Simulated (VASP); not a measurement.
# CoO (Fm-3m) in VASP: single point with PBEsol+D3(BJ)

Aim: the single point of CoO with PBEsol+D3(BJ).

All numbers are computed with VASP 6.6.1; they aren't measurements. Logs are shortened: lines on timing, memory, paths and dates and some standing lists are left out, and cuts for length are marked.

## Step 1: The cell of the first run

It takes space group Fm-3m (No. 225, cubic). The conventional cell has a = 4.252 Å, b = 4.252 Å, c = 4.252 Å, α = 90.00°, β = 90.00°, γ = 90.00°. Co (site symmetry m-3m) has 6 O at 2.13 Å within 2.8 Å. Within 2.8 Å of O (site symmetry m-3m) lie 6 Co at 2.13 Å.

## Step 2: Single point, PBEsol+D3(BJ), collinear spin, ferromagnetic start

File INCAR:

```
PREC     = Accurate       # precision mode
ENCUT    = 700            # plane-wave cutoff, eV
EDIFF    = 1E-6           # SCF threshold, eV
ISMEAR   = -1             # smearing method
SIGMA    = 0.05           # smearing width, eV
LREAL    = False          # projectors in reciprocal space
LASPH    = True           # aspherical terms in the spheres
NELM     = 200            # most SCF steps
ALGO     = Normal         # electronic algorithm
ISIF     = 2              # what is computed and relaxed
LWAVE    = False          # write WAVECAR
LCHARG   = True           # write CHGCAR
ISPIN    = 2              # spin polarisation
MAGMOM   = 2 0            # initial moments
LORBIT   = 11             # projections on sites
LMAXMIX  = 4              # l up to which the mixer works
GGA      = PS             # functional
IVDW     = 12             # dispersion correction
LELF     = True           # ELF
LVHAR    = True         
NBANDS   = 22             # bands
GGA_COMPAT= False
```

File KPOINTS:

```
regular mesh
0
Gamma
  11 11 11
```

File POSCAR:

```
CoO
1.0
    0.0000000000      2.1259898853      2.1259898853
    2.1259898853      0.0000000000      2.1259898853
    2.1259898853      2.1259898853      0.0000000000
Co O
1 1
Direct
    0.0000000000      0.0000000000      0.0000000000
    0.5000000000      0.5000000000      0.5000000000
```

Potentials or basis: VASP PAW PBE potentials, release 64 (Co_sv, O).

On the command line:

```
> cat potpaw_PBE.64/Co_sv/POTCAR potpaw_PBE.64/O/POTCAR > POTCAR
> mpirun -np 1 vasp_std > vasp.out
```

OUTCAR:

```text
PREC = Accurate
   ENCUT = 700
   EDIFF = 1E-6
   ISMEAR = -1
   LREAL = False
   LASPH = True
   NELM = 200
   ISIF = 2
   ISPIN = 2
   LORBIT = 11
   GGA = PS
   IVDW = 12
 IVDW          = 12

 ion  position               nearest neighbor table
   1  0.000  0.000  0.000-   2 2.13   2 2.13   2 2.13   2 2.13   2 2.13   2 2.13
   2  0.500  0.500  0.500-   1 2.13   1 2.13   1 2.13   1 2.13   1 2.13   1 2.13

  LATTYP: Found a face centered cubic cell.
 ALAT       =     4.2519797706

  Lattice vectors:

 A1 = (   0.0000000000,   2.1259898853,   2.1259898853)
 A2 = (   2.1259898853,   0.0000000000,   2.1259898853)
 A3 = (   2.1259898853,   2.1259898853,   0.0000000000)

Analysis of symmetry for initial positions (statically):
=====================================================================
 Subroutine PRICEL returns:
 Original cell was already a primitive cell.

 Routine SETGRP: Setting up the symmetry group for a
 face centered cubic supercell.

 Subroutine GETGRP returns: Found 48 space group operations
 (whereof 48 operations were pure point group operations)
 out of a pool of 48 trial point group operations.

The static configuration has the point symmetry O_h .

Analysis of symmetry for dynamics (positions and initial velocities):
=====================================================================
 Subroutine PRICEL returns:
 Original cell was already a primitive cell.

 Routine SETGRP: Setting up the symmetry group for a
 face centered cubic supercell.

 Subroutine GETGRP returns: Found 48 space group operations
 (whereof 48 operations were pure point group operations)
 out of a pool of 48 trial point group operations.

The dynamic configuration has the point symmetry O_h .

Analysis of structural, dynamic, and magnetic symmetry:
=====================================================================
 Subroutine PRICEL returns:
 Original cell was already a primitive cell.

 Routine SETGRP: Setting up the symmetry group for a
 face centered cubic supercell.

 Subroutine GETGRP returns: Found 48 space group operations
 (whereof 48 operations were pure point group operations)
 out of a pool of 48 trial point group operations.

The overall configuration has the point symmetry O_h .

 Subroutine INISYM returns: Found 48 space group operations
 (whereof 48 operations are pure point group operations),
 and found     1 'primitive' translations

----------------------------------------------------------------------------------------

                                     Primitive cell

  volume of cell :      19.2182

  direct lattice vectors                    reciprocal lattice vectors
     0.000000000  2.125989885  2.125989885    -0.235184562  0.235184562  0.235184562
     2.125989885  0.000000000  2.125989885     0.235184562 -0.235184562  0.235184562
     2.125989885  2.125989885  0.000000000     0.235184562  0.235184562 -0.235184562

  length of vectors
     3.006603729  3.006603729  3.006603729     0.407351611  0.407351611  0.407351611

  position of ions in fractional coordinates (direct lattice)
     0.000000000  0.000000000  0.000000000
     0.500000000  0.500000000  0.500000000

  ion indices of the primitive-cell ions
   primitive index   ion index
                 1           1
                 2           2

----------------------------------------------------------------------------------------

 KPOINTS: regular mesh

Automatic generation of k-mesh.
 Grid dimensions read from file:
 generate k-points for:   11   11   11

 Generating k-lattice:

  Cartesian coordinates                     Fractional coordinates (reciprocal lattice)
    -0.021380415  0.021380415  0.021380415     0.090909091  0.000000000  0.000000000
     0.021380415 -0.021380415  0.021380415     0.000000000  0.090909091  0.000000000
     0.021380415  0.021380415 -0.021380415     0.000000000  0.000000000  0.090909091

  Length of vectors
     0.037031965  0.037031965  0.037031965

  Shift w.r.t. Gamma in fractional coordinates (k-lattice)
     0.000000000  0.000000000  0.000000000

 Subroutine IBZKPT returns following result:
 ===========================================

 Found     56 irreducible k-points:

 Following reciprocal coordinates:
            Coordinates               Weight
  0.000000  0.000000  0.000000      1.000000
  0.090909  0.000000  0.000000      8.000000
  0.181818  0.000000  0.000000      8.000000
  0.272727  0.000000  0.000000      8.000000
  0.363636  0.000000  0.000000      8.000000
  0.454545  0.000000  0.000000      8.000000
[... 16 lines left out ...]
 -0.272727  0.181818  0.000000     24.000000
 -0.181818  0.181818  0.000000     12.000000
 [... further k-points ...]
   k-points           NKPTS =     56   k-points in BZ     NKDIM =     56   number of bands    NBANDS=     22
   number of dos      NEDOS =    301   number of ions     NIONS =      2
   total plane-waves  NPLWV =  21952
   dimension x,y,z NGX =    28 NGY =   28 NGZ =   28
   dimension x,y,z NGXF=    56 NGYF=   56 NGZF=   56
   ions per type =               1   1
   NGX,Y,Z   is equivalent  to a cutoff of  15.48, 15.48, 15.48 a.u.
   NGXF,Y,Z  is equivalent  to a cutoff of  30.96, 30.96, 30.96 a.u.
 SYSTEM =  unknown system
   PREC   = accura    normal or accurate (medium, high low for compatibility)
   ISTART =      0    job   : 0-new  1-cont  2-samecut
   ICHARG =      2    charge: 1-file 2-atom 10-const
   ISPIN  =      2    spin polarized calculation?
   LNONCOLLINEAR =      F non collinear calculations
   LSORBIT =      F    spin-orbit coupling
   LASPH  =      T    aspherical Exc in radial PAW
   ENCUT  =  700.0 eV  51.45 Ry    7.17 a.u.   6.49  6.49  6.49*2*pi/ulx,y,z
   NELM   =    200;   NELMIN=  2; NELMDL= -5     # of ELM steps
   EDIFF  = 0.1E-05   stopping-criterion for ELM
   LREAL  =      F    real-space projection
   EDIFFG = 0.1E-04   stopping-criterion for IOM
   NSW    =      0    number of steps for IOM
   IBRION =     -1    ionic relax: 0-MD 1-quasi-New 2-CG
   NFREE  =      0    steps in history (QN), initial steepest desc. (CG)
   ISIF   =      2    stress and relaxation
   ISYM   =      2    0-nonsym 1-usesym 2-fastsym
   POTIM  = 0.5000    time-step for ionic-motion
   TEBEG  =    0.0;   TEEND  =   0.0 temperature during run
   PSTRESS=    0.0 pullay stress
   NELECT =      23.0000    total number of electrons
   NUPDOWN=      -1.0000    fix difference up-down
   EMIN   =  10.00;   EMAX   =-10.00  energy-range for DOS
   EFERMI =   0.00;   METHOD = LEGACY
   ISMEAR =    -1;   SIGMA  =   0.05  broadening in eV -4-tet -1-fermi 0-gaus
   EFERMI_NEDOS =   21; number of points for ismear=-14 and -15
   IALGO  =     38    algorithm
   IMIX   =      4    mixing-type and parameters
     AMIX     =   0.40;   BMIX     =  1.00
     AMIX_MAG =   1.60;   BMIX_MAG =  1.00
  volume/ion in A,a.u.               =       9.61        64.85
  Fermi-wavevector in a.u.,A,eV,Ry     =   1.738119  3.284569 41.103999  3.021059
  Thomas-Fermi vector in A             =   2.811213
   LORBIT       =     11    0 simple, 1 ext, 2 COOP (PROOUT), +10 PAW based schemes
   GGA     = PS    functional components
   LHFCALC =     F    Hartree Fock is set to
   AEXX    =    0.0000 exact exchange contribution
   IVDW    =    12    specifies the selected vdW correction
   LEPSILON=     F    determine dielectric tensor
   LRPA    =     F    only Hartree local field effects (RPA)
 spin polarized calculation
  energy-cutoff  :      700.00
  volume of cell :       19.22
 maximum number of plane-waves:       869
 NGX is ok and might be reduce to    28

 number of electron      23.0000011 magnetization       2.9384438

 Free energy of the ion-electron system (eV)
  ---------------------------------------------------
  ext. energy  EPLUGINS =         0.00000000
  ---------------------------------------------------
  free energy    TOTEN  =       -14.04794315 eV

  energy without entropy =      -14.01577163  energy(sigma->0) =      -14.03185739

 E-fermi :   8.9172     XC(G=0): -12.9903

 val. band max:        8.9163503521   @ k =  -0.1818   0.2727   0.0909
 cond. band min:       8.9284012131   @ k =   0.1818   0.1818   0.0000
 fundamental gap:      0.0120508610
 Fermi energy:         8.9172285201

 spin component 1

 k-point     1 :       0.0000    0.0000    0.0000
  band No.  band energies     occupation
      1     -87.7300      1.00000
      2     -51.1145      1.00000
      3     -51.1145      1.00000
      4     -51.1145      1.00000
      5     -11.4062      1.00000
      6       5.6023      1.00000
[... 14 lines left out ...]
     21      30.1493      0.00000
     22      33.4972      0.00000
[... 552 lines left out ...]
  band No.  band energies     occupation
      1     -87.7275      1.00000
      2     -51.1354      1.00000
      3     -51.1233      1.00000
      4     -51.1167      1.00000
      5     -10.6393      1.00000
      6       2.0805      1.00000
[... 14 lines left out ...]
     21      36.4463      0.00000
     22      38.2140      0.00000

 [... further k-points ...]

 spin component 2

 k-point     1 :       0.0000    0.0000    0.0000
  band No.  band energies     occupation
      1     -84.7059      1.00000
      2     -48.1606      1.00000
      3     -48.1606      1.00000
      4     -48.1606      1.00000
      5     -10.8722      1.00000
      6       6.2251      1.00000
[... 14 lines left out ...]
     21      31.1230      0.00000
     22      34.3746      0.00000
[... 552 lines left out ...]
  band No.  band energies     occupation
      1     -84.7031      1.00000
      2     -48.1854      1.00000
      3     -48.1710      1.00000
      4     -48.1632      1.00000
      5     -10.0784      1.00000
      6       2.8373      1.00000
[... 14 lines left out ...]
     21      37.0640      0.00000
     22      38.7858      0.00000

 [... further k-points ...]

------------------------ aborting loop because EDIFF is reached ----------------------------------------

 Edisp (eV)   -0.43366

 E8    (eV) :    -0.2654

  FORCE on cell =-STRESS in cart. coord.  units (eV):
  Direction    XX          YY          ZZ          XY          YZ          ZX
  --------------------------------------------------------------------------------------
  -------------------------------------------------------------------------------------
  Total      -0.13515    -0.13515    -0.13515    -0.00000    -0.00000    -0.00000
  in kB     -11.26704   -11.26704   -11.26704    -0.00000    -0.00000    -0.00000
  external pressure =      -11.27 kB  Pullay stress =        0.00 kB

 VOLUME and BASIS-vectors are now :
 -----------------------------------------------------------------------------
  energy-cutoff  :      700.00
  volume of cell :       19.22
      direct lattice vectors                 reciprocal lattice vectors
     0.000000000  2.125989885  2.125989885    -0.235184562  0.235184562  0.235184562
     2.125989885  0.000000000  2.125989885     0.235184562 -0.235184562  0.235184562
     2.125989885  2.125989885  0.000000000     0.235184562  0.235184562 -0.235184562

 POSITION                                       TOTAL-FORCE (eV/Angst)
 -----------------------------------------------------------------------------------
      0.00000      0.00000      0.00000         0.000000     -0.000000     -0.000000
      2.12599      2.12599      2.12599        -0.000000      0.000000      0.000000
 -----------------------------------------------------------------------------------
    total drift:                                0.000000      0.000000      0.000000

  FREE ENERGIE OF THE ION-ELECTRON SYSTEM (eV)
  ---------------------------------------------------
  free  energy   TOTEN  =       -14.4816038361 eV

  energy  without entropy=      -14.4494323165  energy(sigma->0) =      -14.46551808

 total charge

# of ion       s       p       d       tot
------------------------------------------
    1        2.144   6.063   6.665  14.873
    2        1.546   3.408   0.000   4.953
--------------------------------------------------
tot          3.690   9.471   6.665  19.826

 magnetization (x)

# of ion       s       p       d       tot
------------------------------------------
    1        0.013   0.010   2.497   2.520
    2        0.029   0.283   0.000   0.312
--------------------------------------------------
tot          0.043   0.293   2.497   2.832
```

Run time: 66 s. Hardware: 1 thread of AMD EPYC 9R45 (Zen 5), shared host; peak memory 0.19 GiB.

Results:

```
Free energy                                           : -14.4816 eV
Pressure                                              : -1.1 GPa
Net moment                                            : 2.94 μB per cell
Site moments                                          : Co +2.52; O +0.31 μB
Valence electrons inside the program's atomic spheres : Co 14.87; O 4.95
Dispersion energy per atom                            : -0.217 eV
```

Caveat: the PAW data sets were made with another functional, which shifts forces and pressure a little; a cell with one magnetic atom can't hold antiferromagnetic order, which such compounds often take; semilocal functionals often make such compounds metallic where correlation or magnetic order opens a gap, which also shifts bond lengths. With open d or f shells a metallic result of PBEsol can be an artefact of self-interaction; +U or a hybrid may open a gap.
